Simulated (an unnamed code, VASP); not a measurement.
Two plane-wave programs on VOsC4N4

File INCAR:

```
SYSTEM = VOsC4N4
PREC = Accurate
ENCUT = 520
EDIFF = 1E-7
ISMEAR = 0
SIGMA = 0.1
LREAL = .False.
LASPH = .True.
NELM = 150
ALGO = Normal
ISIF = 2
LWAVE = .False.
LCHARG = .False.
ISPIN = 2
MAGMOM = -2 1 0 0 0 0 0 0 0 0
LORBIT = 11
LMAXMIX = 4
GGA = PE
NBANDS = 44
```

KPOINTS

```
regular mesh
0
Gamma
  4 4 4
  0 0 0
```

File POSCAR:

```
VOsC4N4
1.0
    5.8566411300      0.0000000000      0.0000000000
    0.0000000000      5.8566411300      0.0000000000
    0.0000000000      0.0000000000      5.8566411300
V Os C N
1 1 4 4
Direct
    0.0000000000      0.0000000000      0.0000000000
    0.5000000000      0.5000000000      0.5000000000
    0.1889787100      0.1889787100      0.1889787100
    0.1889787100      0.8110212900      0.8110212900
    0.8110212900      0.1889787100      0.8110212900
    0.8110212900      0.8110212900      0.1889787100
    0.3043178200      0.3043178200      0.3043178200
    0.3043178200      0.6956821800      0.6956821800
    0.6956821800      0.3043178200      0.6956821800
    0.6956821800      0.6956821800      0.3043178200
```

Input for the unnamed code:

```yaml
crystal:
  lattice:
    - [5.85664113, 0.0, 0.0]
    - [0.0, 5.85664113, 0.0]
    - [0.0, 0.0, 5.85664113]
  atoms:
    - { symbol: V, position: [0.0, 0.0, 0.0], spin: -2.0 }
    - { symbol: Os, position: [0.5, 0.5, 0.5], spin: 1.0 }
    - { symbol: C, position: [0.18897871, 0.18897871, 0.18897871] }
    - { symbol: C, position: [0.18897871, 0.81102129, 0.81102129] }
    - { symbol: C, position: [0.81102129, 0.18897871, 0.81102129] }
    - { symbol: C, position: [0.81102129, 0.81102129, 0.18897871] }
    - { symbol: "N", position: [0.30431782, 0.30431782, 0.30431782] }
    - { symbol: "N", position: [0.30431782, 0.69568218, 0.69568218] }
    - { symbol: "N", position: [0.69568218, 0.30431782, 0.69568218] }
    - { symbol: "N", position: [0.69568218, 0.69568218, 0.30431782] }
basis:
  ecutwfc: 420
kpoints:
  mp_grid: { grid: [4, 4, 4] }
hamiltonian:
  xc: pbe
scf:
  occupations: { method: gaussian, width: 0.1 }
  lower_state_search: "off"
output:
  forces: true
  stress: true
  eigenvalues: true
  populations: true
magnetization:
  spin_polarized: true
```

Alike in both runs: task single point; functional PBE; k mesh 4 × 4 × 4; occupations gaussian, width 0.1 eV; collinear spin.

|  | VASP | unnamed code |
| --- | --- | --- |
| version | VASP 6.6.1 | unnamed code |
| potentials or method | VASP PAW PBE potentials, release 64 (V_sv, Os, C, N) | scalar-relativistic, plane waves, PAW |
| plane-wave cutoff (eV) | 520 | 420 |
| valence electrons in the cell | 57 | 65 |

VASP gave:

```
gap on the k mesh at the Fermi level (eV)                     : none
pressure (GPa)                                                : 2.3
rms of the force components (eV/Å)                            : 1.606
net moment per atom (μB)                                      : 0.10
size of the moment on the site where the two differ most (μB) : 1.23
```

Q: What did the unnamed code give for the same quantities?

A: gap on the k mesh at the Fermi level (eV): none; pressure (GPa): 1.8; rms of the force components (eV/Å): 1.491; net moment per atom (μB): 0.10; size of the moment on the site where the two differ most (μB): 0.71.

Site moments also hang on the region over which each program counts them. Atom by atom the forces differ by 0.131 eV/Å (rms over components). A gap of «none» marks a metal or a gap that the smearing closes. VASP's potentials hold 57 valence electrons a cell and the unnamed code's 65, so a difference there can come from the potentials and not from the codes.

Spin-orbit coupling is off throughout. Noted on VASP's run: the standard files for N, O and F lose accuracy on very short bonds.

How long it took:

|  | unnamed code | VASP |
| --- | --- | --- |
| wall time | 33 s | not given |
| run on | 1 thread | 1 core |
| processor | Intel Xeon Platinum 8175M (Skylake/Cascade Lake) | Intel Xeon 6975P-C (Granite Rapids) |
| launch command | `dft run input.yaml --threads 1 --pin off --max-ram 2560MiB --backend cpu --events-out ev --progress --plain --runs-dir out` | `mpirun -np 1 vasp_std > vasp.out` |

Each run was timed once on a host shared with other jobs, which can slow it. A run may also have computed things that aren't shown. The unnamed code was a development build.
